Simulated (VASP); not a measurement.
Runs of VASP 6.6.1 on Zn2N. The structure is that of space group Fm-3m (No. 225), or close to it. The cells are those of the table. The cell was generated, and may not be a known phase.

```csv
task,spin,cell,gap on the mesh (eV),pressure (GPa)
single point,"collinear, ferromagnetic start","a = 3.648 Å, angles 60.0°, 3 atoms",none,(a)
single point,off,"a = 3.648 Å, angles 60.0°, 3 atoms",none,15.2
single point,off,"a = 3.775 Å, angles 60.0°, 3 atoms",none,0.7
relaxation of cell and atoms,off,"relaxed from a = 3.648 Å, angles 60.0°, 3 atoms",none,0.1
```

Alike in all rows: level PBE; potentials or basis VASP PAW PBE potentials, release 64 (Zn, N); k mesh 6 × 6 × 6; cutoff (eV) 600; smearing gaussian 0.1 eV.

Estimate the missing entries.

(a) 15.1.

Caveats: the cell stands under pressure (at least some runs).

A gap of «none» marks levels without a gap at the run's occupations.

Wall-clock times with 3 atoms in the input: PBE single point (3 runs), 24 to 56 s each; PBE cell relaxation, 68 s. They ran on one MPI rank of Intel Xeon Platinum 8259CL (Skylake/Cascade Lake). Each time covers all that its run computed. The hosts were shared with other jobs.
